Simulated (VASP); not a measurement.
Set up this calculation in VASP 6.6.1, as the native input.

```yaml
Task: single point
Functional: PBE
Dispersion: D3(BJ)
Potentials_or_basis: VASP PAW PBE potentials, release 64 (Si)
Cutoff: 400 eV
k_mesh: 15 × 15 × 1
Occupations: gaussian, width 0.1 eV
Spin: no spin polarisation
Dipole_correction: yes
Further_INCAR_settings: ALGO = Normal; EDIFF = 1e-06; NBANDS = 11; NELMDL = -8
```

The structure of Si lies in POSCAR:

```
Si
1.0
    3.9780000000      0.0000000000      0.0000000000
   -1.9890000000      3.4450490563      0.0000000000
    0.0000000000      0.0000000000     28.0000000000
Si
2
Direct
    0.3333333333      0.6666666667      0.5000000000
    0.6666666667      0.3333333333      0.5000000000
```

One way to write it, as run:

INCAR

```
PREC     = Accurate       # precision mode
ENCUT    = 400            # plane-wave cutoff, eV
EDIFF    = 1E-6           # SCF threshold, eV
ISMEAR   = 0              # smearing method
SIGMA    = 0.1            # smearing width, eV
LREAL    = False          # projectors in reciprocal space
LASPH    = True           # aspherical terms in the spheres
NELM     = 120            # most SCF steps
ALGO     = Normal         # electronic algorithm
ISIF     = 2              # what is computed and relaxed
LWAVE    = False          # write WAVECAR
LCHARG   = False          # write CHGCAR
LDIPOL   = True         
IDIPOL   = 3            
DIPOL    = 0.5 0.5 0.500
GGA      = PE             # functional
IVDW     = 12             # dispersion correction
NBANDS   = 11             # bands
GGA_COMPAT= False        
NELMDL   = -8
```

KPOINTS

```
regular mesh
0
Gamma
  15 15 1
```

Potentials or basis: VASP PAW PBE potentials, release 64 (Si).

Command:

```sh
$ cat potpaw_PBE.64/Si/POTCAR > POTCAR
$ mpirun -np 1 vasp_std > vasp.out
```

Results of the run:

The band gap on the k mesh is zero (filled and empty bands touch). The dispersion energy per atom is -0.178 eV.

It took 2.1 min on 1 thread of Intel Xeon 8481C, on a shared host, peak memory 0.41 GiB.
